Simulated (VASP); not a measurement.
Set up this calculation in VASP 6.6.1, as the native input.

```yaml
Task: relaxation of shape and atoms at fixed volume
Functional: r2SCAN
Potentials_or_basis: VASP PAW PBE potentials, release 64 (Se)
Cutoff: 600 eV
k_mesh: 6 × 6 × 6
Occupations: gaussian, width 0.02 eV
Spin: no spin polarisation
Dipole_correction: no
Further_INCAR_settings: ALGO = Normal; EDIFF = 1e-06; IBRION = 2; EDIFFG = -0.01; NSW = 50; ISIF = 4
```

Crystal: Se.

```xyz
3
Lattice="4.4522 0.0000 0.0000 -2.2261 3.8557 0.0000 0.0000 0.0000 4.9456" Properties=species:S:1:pos:R:3 pbc="T T T"
Se    0.9678    0.0000    0.8243
Se   -0.4839    0.8381    4.1213
Se    1.7422    3.0176    2.4728
```

These files were run (other wordings do the same):

POSCAR

```
Se
1.0
    4.4521588309      0.0000000000      0.0000000000
   -2.2260794155      3.8556826493      0.0000000000
    0.0000000000      0.0000000000      4.9455634843
Se
3
Direct
    0.2173721218      0.0000000000      0.1666666667
    0.0000000000      0.2173721218      0.8333333333
    0.7826278782      0.7826278782      0.5000000000
```

INCAR.step1

```
PREC     = Accurate       # precision mode
ENCUT    = 600            # plane-wave cutoff, eV
ISMEAR   = 0              # smearing method
SIGMA    = 0.02           # smearing width, eV
LREAL    = False          # projectors in reciprocal space
LASPH    = True           # aspherical terms in the spheres
NELM     = 80             # most SCF steps
GGA      = PE             # functional
ALGO     = Normal         # electronic algorithm
EDIFF    = 1E-4           # SCF threshold, eV
LWAVE    = True           # write WAVECAR
LCHARG   = False          # write CHGCAR
```

INCAR.step2

```
PREC     = Accurate       # precision mode
ENCUT    = 600            # plane-wave cutoff, eV
EDIFF    = 1E-6           # SCF threshold, eV
ISMEAR   = 0              # smearing method
SIGMA    = 0.02           # smearing width, eV
LREAL    = False          # projectors in reciprocal space
LASPH    = True           # aspherical terms in the spheres
NELM     = 80             # most SCF steps
ALGO     = Normal         # electronic algorithm
ISIF     = 4              # what is computed and relaxed
LWAVE    = False          # write WAVECAR
LCHARG   = False          # write CHGCAR
METAGGA  = R2SCAN         # meta-GGA
LMIXTAU  = True         
IBRION   = 2              # ionic algorithm
NSW      = 50             # ionic steps
EDIFFG   = -0.01          # ionic threshold
ISTART   = 1
```

KPOINTS

```
Automatic mesh
0
Gamma
  6 6 6
```

Potentials or basis: VASP PAW PBE potentials, release 64 (Se).

Run with:

```console
$ cat potpaw_PBE.64/Se/POTCAR > POTCAR
$ cp INCAR.step1 INCAR
$ mpirun -np 1 vasp_std > vasp.out
$ cp INCAR.step2 INCAR
$ mpirun -np 1 vasp_std > vasp.out
```

Results of the run:

The energy gained by relaxing is 3.6 meV/atom, the ionic steps are 6 and the pressure after relaxing is 0.3 GPa. The largest force after relaxing is 0.007 eV/Å and the band gap on the k mesh is 1.23 eV (least direct gap 1.48 eV).

Caveat: the PAW data sets were made with another functional, which shifts forces and pressure a little.

It took 8.5 min on 1 thread of Intel(R) Xeon(R) Platinum 8259CL CPU @ 2.50GHz (Skylake/Cascade Lake), with other jobs on the host, peak memory 0.25 GiB.
